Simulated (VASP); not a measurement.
# Cu (Fm-3m) in VASP: a series of runs

Runs on Cu. Level: PBE. Tasks: single point.

Everything below comes from runs of VASP 6.6.1. Logs are shortened: lines on timing, memory, paths and dates and some standing lists are left out, and cuts for length are marked.

**1. The cell of the first run**

It takes space group Fm-3m (No. 225, cubic). The conventional cell has a = 3.582 Å, b = 3.582 Å, c = 3.582 Å, α = 90.00°, β = 90.00°, γ = 90.00°. Cu (site symmetry m-3m) has 12 Cu at 2.53 Å within 3.3 Å.

**2. Single point, PBE**

Contents of INCAR:

```
SYSTEM = Cu
PREC     = Accurate       ! precision mode
ENCUT    = 600            ! plane-wave cutoff, eV
EDIFF    = 1E-6           ! SCF threshold, eV
ISMEAR   = 0              ! smearing method
SIGMA    = 0.1            ! smearing width, eV
LREAL    = .FALSE.        ! projectors in reciprocal space
LASPH    = .TRUE.         ! aspherical terms in the spheres
NELM     = 120            ! most SCF steps
ALGO     = Normal         ! electronic algorithm
ISIF     = 2              ! what is computed and relaxed
LWAVE    = .FALSE.        ! write WAVECAR
LCHARG   = .FALSE.        ! write CHGCAR
GGA      = PE             ! functional
NBANDS   = 12             ! bands
GGA_COMPAT= .FALSE.
```

Contents of KPOINTS:

```
regular mesh
0
G
  6 6 6
  0 0 0
```

Contents of POSCAR:

```
Cu
1.0
    0.0000000000      1.7909550000      1.7909550000
    1.7909550000      0.0000000000      1.7909550000
    1.7909550000      1.7909550000      0.0000000000
Cu
1
Direct
    0.0000000000      0.0000000000      0.0000000000
```

Potentials or basis: VASP PAW PBE potentials, release 64 (Cu).

Command:

```console
$ cat potpaw_PBE.64/Cu/POTCAR > POTCAR
$ mpirun -np 1 vasp_std > vasp.out
```

OUTCAR:

```text
SYSTEM = Cu
   PREC = Accurate
   ENCUT = 600
   EDIFF = 1E-6
   ISMEAR = 0
   LREAL = .FALSE.
   LASPH = .TRUE.
   NELM = 120
   ISIF = 2
   GGA = PE

 ion  position               nearest neighbor table
   1  0.000  0.000  0.000-

  LATTYP: Found a face centered cubic cell.
 ALAT       =     3.5819100000

  Lattice vectors:

 A1 = (   0.0000000000,   1.7909550000,   1.7909550000)
 A2 = (   1.7909550000,   0.0000000000,   1.7909550000)
 A3 = (   1.7909550000,   1.7909550000,   0.0000000000)

Analysis of symmetry for initial positions (statically):
=====================================================================
 Subroutine PRICEL returns:
 Original cell was already a primitive cell.

 Routine SETGRP: Setting up the symmetry group for a
 face centered cubic supercell.

 Subroutine GETGRP returns: Found 48 space group operations
 (whereof 48 operations were pure point group operations)
 out of a pool of 48 trial point group operations.

The static configuration has the point symmetry O_h .

Analysis of symmetry for dynamics (positions and initial velocities):
=====================================================================
 Subroutine PRICEL returns:
 Original cell was already a primitive cell.

 Routine SETGRP: Setting up the symmetry group for a
 face centered cubic supercell.

 Subroutine GETGRP returns: Found 48 space group operations
 (whereof 48 operations were pure point group operations)
 out of a pool of 48 trial point group operations.

The dynamic configuration has the point symmetry O_h .

 Subroutine INISYM returns: Found 48 space group operations
 (whereof 48 operations are pure point group operations),
 and found     1 'primitive' translations

----------------------------------------------------------------------------------------

                                     Primitive cell

  volume of cell :      11.4890

  direct lattice vectors                    reciprocal lattice vectors
     0.000000000  1.790955000  1.790955000    -0.279180661  0.279180661  0.279180661
     1.790955000  0.000000000  1.790955000     0.279180661 -0.279180661  0.279180661
     1.790955000  1.790955000  0.000000000     0.279180661  0.279180661 -0.279180661

  length of vectors
     2.532792851  2.532792851  2.532792851     0.483555089  0.483555089  0.483555089

  position of ions in fractional coordinates (direct lattice)
     0.000000000  0.000000000  0.000000000

  ion indices of the primitive-cell ions
   primitive index   ion index
[... 64 lines left out ...]
   EDIFF  = 0.1E-05   stopping-criterion for ELM
   LREAL  =      F    real-space projection
[... 7 lines left out ...]
   TEBEG  =    0.0;   TEEND  =   0.0 temperature during run
   PSTRESS=    0.0 pullay stress
   NELECT =      11.0000    total number of electrons
   NUPDOWN=      -1.0000    fix difference up-down
   EMIN   =  10.00;   EMAX   =-10.00  energy-range for DOS
   EFERMI =   0.00;   METHOD = LEGACY
   ISMEAR =     0;   SIGMA  =   0.10  broadening in eV -4-tet -1-fermi 0-gaus
   EFERMI_NEDOS =   21; number of points for ismear=-14 and -15
   IALGO  =     38    algorithm
   IMIX   =      4    mixing-type and parameters
     AMIX     =   0.40;   BMIX     =  1.00
     AMIX_MAG =   1.60;   BMIX_MAG =  1.00
  volume/ion in A,a.u.               =      11.49        77.53
  Fermi-wavevector in a.u.,A,eV,Ry     =   1.613533  3.049134 35.422593  2.603487
  Thomas-Fermi vector in A             =   2.708587
   LORBIT       =      0    0 simple, 1 ext, 2 COOP (PROOUT), +10 PAW based schemes
   GGA     = PE    functional components
   LHFCALC =     F    Hartree Fock is set to
   AEXX    =    0.0000 exact exchange contribution
   IVDW    =     0    specifies the selected vdW correction
   LEPSILON=     F    determine dielectric tensor
   LRPA    =     F    only Hartree local field effects (RPA)
 non-spin polarized calculation
 Gauss-broadening in eV      SIGMA  =   0.10
  energy-cutoff  :      600.00
  volume of cell :       11.49
 maximum number of plane-waves:       392
   NGX = 11   NGY = 11   NGZ = 11

 number of electron      11.0000011 magnetization

 Free energy of the ion-electron system (eV)
  ---------------------------------------------------
  ext. energy  EPLUGINS =         0.00000000
  ---------------------------------------------------
  free energy    TOTEN  =        -3.65423144 eV

  energy without entropy =       -3.64827260  energy(sigma->0) =       -3.65125202

 E-fermi :   7.8893     XC(G=0): -12.8874

 val. band max:        7.8667357987   @ k =   0.5000   0.3333   0.1667
 cond. band min:       8.4081567691   @ k =   0.5000   0.1667   0.0000
 fundamental gap:      0.5414209704
 Fermi energy:         7.8892679846

 k-point     1 :       0.0000    0.0000    0.0000
  band No.  band energies     occupation
      1      -1.6306      2.00000
      2       4.8186      2.00000
      3       4.8186      2.00000
      4       4.8186      2.00000
      5       5.6766      2.00000
      6       5.6766      2.00000
      7      30.7480      0.00000
      8      33.6075      0.00000
      9      33.6075      0.00000
     10      33.6075      0.00000
     11      36.1249      0.00000
     12      36.1249      0.00000
[... 211 lines left out ...]
 k-point    16 :      -0.3333    0.5000    0.1667
  band No.  band energies     occupation
      1       3.4163      2.00000
      2       3.7671      2.00000
      3       5.0218      2.00000
      4       5.8305      2.00000
      5       6.4191      2.00000
      6      12.0215      0.00000
      7      15.7735      0.00000
      8      16.7744      0.00000
      9      18.1608      0.00000
     10      31.9291      0.00000
     11      34.6256      0.00000
     12      41.8341      0.00000

------------------------ aborting loop because EDIFF is reached ----------------------------------------

  FORCE on cell =-STRESS in cart. coord.  units (eV):
  Direction    XX          YY          ZZ          XY          YZ          ZX
  --------------------------------------------------------------------------------------
  -------------------------------------------------------------------------------------
  Total        0.5768904      0.5768904      0.5768904      0.0000000     -0.0000000     -0.0000000
  in kB       80.4488543     80.4488543     80.4488543      0.0000000     -0.0000000     -0.0000000
  external PRESSURE =      80.4488543 kB  Pullay stress =       0.0000000 kB

 VOLUME and BASIS-vectors are now :
 -----------------------------------------------------------------------------
  energy-cutoff  :      600.00
  volume of cell :       11.49
      direct lattice vectors                 reciprocal lattice vectors
     0.000000000  1.790955000  1.790955000    -0.279180661  0.279180661  0.279180661
     1.790955000  0.000000000  1.790955000     0.279180661 -0.279180661  0.279180661
     1.790955000  1.790955000  0.000000000     0.279180661  0.279180661 -0.279180661

 POSITION                                       TOTAL-FORCE (eV/Angst)
 -----------------------------------------------------------------------------------
      0.00000      0.00000      0.00000         0.000000      0.000000      0.000000
 -----------------------------------------------------------------------------------
    total drift:                                0.000000      0.000000      0.000000

  FREE ENERGIE OF THE ION-ELECTRON SYSTEM (eV)
  ---------------------------------------------------
  free  energy   TOTEN  =        -3.6542314352 eV

  energy  without entropy=       -3.6482726019  energy(sigma->0) =       -3.65125202
```

stdout:

```text
POSCAR found type information on POSCAR Cu
 POSCAR found :  1 types and       1 ions
 scaLAPACK will be used
 LDA part: xc-table for (Slater+PW92), standard interpolation
 POSCAR, INCAR and KPOINTS ok, starting setup
 FFT: planning ... GRIDC
 FFT: planning ... GRID_SOFT
 FFT: planning ... GRID
 WAVECAR not read
 entering main loop
```

Run time: 3.1 s. Hardware: 1 thread of Intel Xeon 8481C, shared host; peak memory 0.12 GiB.

Results:

| Quantity | Value |
| --- | --- |
| Free energy | -3.6542 eV |
| Pressure | 8.0 GPa |
| Band gap on the k mesh | zero (an odd number of electrons rules out a gap without spin polarisation) |

Levels at points of the mesh, in eV from the Fermi level:
| k point | band 3 | band 4 | band 5 | band 6 | band 7 | band 8 | band 9 | band 10 |
| --- | --- | --- | --- | --- | --- | --- | --- | --- |
| (0.00, 0.00, 0.00) | -3.07 | -3.07 | -2.21 | -2.21 | 22.86 | 25.72 | 25.72 | 25.72 |
| (0.50, 0.00, 0.00) | -3.11 | -1.62 | -1.62 | -1.04 | 3.94 | 21.34 | 22.55 | 22.55 |
| (0.50, 0.50, 0.00) | -1.64 | -1.47 | -1.47 | 1.52 | 7.35 | 13.34 | 13.34 | 17.90 |

Caveat: the k points lie up to 0.51 Å⁻¹ apart, too coarse for converged energies and pressures of a metal.

**3. Single point, PBE**

Contents of INCAR:

```
PREC = Accurate
ENCUT = 600
EDIFF = 1E-6
ISMEAR = 0
SIGMA = 0.1
LREAL = F
LASPH = T
NELM = 120
ALGO = Normal
ISIF = 2
LWAVE = F
LCHARG = T
GGA = PE
LELF = T
LVHAR = T
NBANDS = 12
GGA_COMPAT = F
```

Contents of KPOINTS:

```
regular mesh
0
Gamma
  16 16 16
```

POSCAR is that of step 2.

Potentials or basis: VASP PAW PBE potentials, release 64 (Cu).

Command:

```console
$ cat potpaw_PBE.64/Cu/POTCAR > POTCAR
$ mpirun -np 1 vasp_std > vasp.out
```

Wall time 15 s (1 thread of Intel Xeon 8481C, shared host); peak memory 0.14 GiB.

Results (log left out):

| Property | Result |
| --- | --- |
| Free energy | -3.7182 eV |
| Pressure | 6.9 GPa |
| Band gap on the k mesh | zero (an odd number of electrons rules out a gap without spin polarisation) |

Levels at points of the mesh, in eV from the Fermi level:
```tsv
k point	band 2	band 3	band 4	band 5	band 6	band 7	band 8	band 9	band 10	band 11
(0.00, 0.00, 0.00)	-3.08	-3.08	-3.08	-2.22	-2.22	22.85	25.71	25.71	25.71	28.23
(0.50, 0.00, 0.00)	-3.11	-3.11	-1.63	-1.63	-1.05	3.93	21.33	22.54	22.54	25.51
(0.50, 0.50, 0.00)	-4.53	-1.65	-1.48	-1.48	1.51	7.34	13.33	13.33	17.89	20.75
```

Caveat: the cell stands under pressure.

**4. Single point, PBE**

Contents of INCAR:

```
SYSTEM = Cu
ALGO = Normal ; EDIFF = 1E-6
ENCUT = 600 ; GGA = PE
GGA_COMPAT = .False. ; ISIF = 2
ISMEAR = 0 ; LASPH = .True.
LCHARG = .True. ; LELF = .True.
LREAL = .False. ; LVHAR = .True.
LWAVE = .False. ; NBANDS = 12
NELM = 120 ; PREC = Accurate
SIGMA = 0.1
```

Contents of KPOINTS:

```
k-points
0
Gamma
  8 8 8
  0 0 0
```

POSCAR is that of step 3.

Command:

```console
$ cat potpaw_PBE.64/Cu/POTCAR > POTCAR
$ mpirun -np 1 vasp_std > vasp.out
```

Run time: 8 s. Hardware: 1 thread of Intel Xeon 8481C, shared host; peak memory 0.12 GiB.

The run converged. Its results:

```
Free energy            : -3.6854 eV
Pressure               : 7.7 GPa
Band gap on the k mesh : zero (an odd number of electrons rules out a gap without spin polarisation)
```

Levels at points of the mesh, in eV from the Fermi level:
```csv
k point,band 4,band 5,band 6,band 7,band 8,band 9
"(0.00, 0.00, 0.00)",-3.04,-2.19,-2.19,22.87,25.73,25.73
"(0.50, 0.00, 0.00)",-1.59,-1.59,-1.03,3.96,21.35,22.56
"(0.50, 0.50, 0.00)",-1.44,-1.44,1.54,7.37,13.36,13.36
```

Caveat: the k points lie up to 0.38 Å⁻¹ apart, too coarse for converged energies and pressures of a metal.

**5. Single point, PBE**

Contents of INCAR:

```
SYSTEM = Cu
PREC = Accurate ; ENCUT = 600
EDIFF = 1E-6 ; ISMEAR = 0
SIGMA = 0.1 ; LREAL = .False.
LASPH = .True. ; NELM = 120
ALGO = Normal ; ISIF = 2
LWAVE = .False. ; LCHARG = .False.
GGA = PE ; NBANDS = 12
GGA_COMPAT = .False.
```

Contents of KPOINTS:

```
Automatic mesh
0
Gamma
  16 16 16
  0 0 0
```

POSCAR is that of step 4.

Potentials or basis: VASP PAW PBE potentials, release 64 (Cu).

Command:

```console
$ cat potpaw_PBE.64/Cu/POTCAR > POTCAR
$ mpirun -np 1 vasp_std > vasp.out
```

OUTCAR:

```text
SYSTEM = Cu
   PREC = Accurate
   ENCUT = 600
   EDIFF = 1E-6
   ISMEAR = 0
   LREAL = .False.
   LASPH = .True.
   NELM = 120
   ISIF = 2
   GGA = PE

 ion  position               nearest neighbor table
   1  0.000  0.000  0.000-

  LATTYP: Found a face centered cubic cell.
 ALAT       =     3.5819100000

  Lattice vectors:

 A1 = (   0.0000000000,   1.7909550000,   1.7909550000)
 A2 = (   1.7909550000,   0.0000000000,   1.7909550000)
 A3 = (   1.7909550000,   1.7909550000,   0.0000000000)

[... 537 lines left out ...]
     12      36.9233      0.00000

 [... further k-points ...]

------------------------ aborting loop because EDIFF is reached ----------------------------------------

  FORCE on cell =-STRESS in cart. coord.  units (eV):
  Direction    XX          YY          ZZ          XY          YZ          ZX
  --------------------------------------------------------------------------------------
  -------------------------------------------------------------------------------------
  Total        0.4950119      0.4950119      0.4950119     -0.0000000      0.0000000      0.0000000
  in kB       69.0306897     69.0306897     69.0306897     -0.0000000      0.0000000      0.0000000
  external PRESSURE =      69.0306897 kB  Pullay stress =       0.0000000 kB

 VOLUME and BASIS-vectors are now :
 -----------------------------------------------------------------------------
  energy-cutoff  :      600.00
  volume of cell :       11.49
      direct lattice vectors                 reciprocal lattice vectors
     0.000000000  1.790955000  1.790955000    -0.279180661  0.279180661  0.279180661
     1.790955000  0.000000000  1.790955000     0.279180661 -0.279180661  0.279180661
     1.790955000  1.790955000  0.000000000     0.279180661  0.279180661 -0.279180661

 POSITION                                       TOTAL-FORCE (eV/Angst)
 -----------------------------------------------------------------------------------
      0.00000      0.00000      0.00000        -0.000000     -0.000000      0.000000
 -----------------------------------------------------------------------------------
    total drift:                                0.000000      0.000000      0.000000

  FREE ENERGIE OF THE ION-ELECTRON SYSTEM (eV)
  ---------------------------------------------------
  free  energy   TOTEN  =        -3.7181634568 eV

  energy  without entropy=       -3.7166020323  energy(sigma->0) =       -3.71738274
```

OSZICAR:

```text
N       E                     dE             d eps       ncg     rms          rms(c)
DAV:   1     0.440094950326E+02    0.44009E+02   -0.58880E+03  3924   0.170E+03
DAV:   2    -0.325557613205E+01   -0.47265E+02   -0.43828E+02  3552   0.217E+02
DAV:   3    -0.462273636051E+01   -0.13672E+01   -0.13609E+01  4096   0.413E+01
DAV:   4    -0.463101735186E+01   -0.82810E-02   -0.82796E-02  3968   0.282E+00
DAV:   5    -0.463109128957E+01   -0.73938E-04   -0.73937E-04  4156   0.269E-01    0.771E+00
DAV:   6    -0.407862961483E+01    0.55246E+00   -0.14100E+01  4172   0.727E+01    0.376E+00
DAV:   7    -0.373160581380E+01    0.34702E+00   -0.21730E+00  4184   0.284E+01    0.609E-01
DAV:   8    -0.371960757691E+01    0.11998E-01   -0.43618E-03  3964   0.873E-01    0.286E-01
DAV:   9    -0.371816481451E+01    0.14428E-02   -0.88253E-03  4356   0.166E+00    0.320E-02
DAV:  10    -0.371816487989E+01   -0.65382E-07   -0.44223E-05  5124   0.112E-01    0.851E-03
DAV:  11    -0.371816337518E+01    0.15047E-05   -0.11961E-06  2980   0.213E-02    0.236E-04
DAV:  12    -0.371816345682E+01   -0.81636E-07   -0.88729E-08  2108   0.336E-03
   1 F= -.37181635E+01 E0= -.37173827E+01  d E =-.156142E-02
```

stdout:

```text
POSCAR found type information on POSCAR Cu
 POSCAR found :  1 types and       1 ions
 scaLAPACK will be used
 LDA part: xc-table for (Slater+PW92), standard interpolation
 POSCAR, INCAR and KPOINTS ok, starting setup
 FFT: planning ... GRIDC
 FFT: planning ... GRID_SOFT
 FFT: planning ... GRID
 WAVECAR not read
 entering main loop
```

Run time: 12 s. Hardware: 1 thread of Intel Xeon 8481C, shared host; peak memory 0.14 GiB.

Results:

```
Free energy            : -3.7182 eV
Pressure               : 6.9 GPa
Band gap on the k mesh : zero (an odd number of electrons rules out a gap without spin polarisation)
```

Levels at points of the mesh, in eV from the Fermi level:
```
           k point  band 2  band 3  band 4  band 5  band 6  band 7  band 8  band 9  band 10  band 11
(0.00, 0.00, 0.00)   -3.08   -3.08   -3.08   -2.22   -2.22   22.85   25.71   25.71    25.71    28.23
(0.50, 0.00, 0.00)   -3.11   -3.11   -1.63   -1.63   -1.05    3.93   21.33   22.54    22.54    25.51
(0.50, 0.50, 0.00)   -4.53   -1.65   -1.48   -1.48    1.51    7.34   13.33   13.33    17.89    20.75
```

Caveat: the cell stands under pressure.

**6. The runs side by side**

```tsv
k mesh	gap on the mesh (eV)	pressure (GPa)
6 × 6 × 6	none	8.0
16 × 16 × 16	none	6.9
8 × 8 × 8	none	7.7
```

Alike in all rows: task single point; level PBE; potentials or basis VASP PAW PBE potentials, release 64 (Cu); no spin polarisation; cell as given; cutoff (eV) 600; smearing gaussian 0.1 eV.

Caveats: some runs use coarse meshes; the cell stands under pressure (at least some runs).

Total energies depend on the potentials used, so only differences within one code and one set of settings carry meaning.

The gap in the log of VASP goes by the Fermi energy; the results here count the filled bands.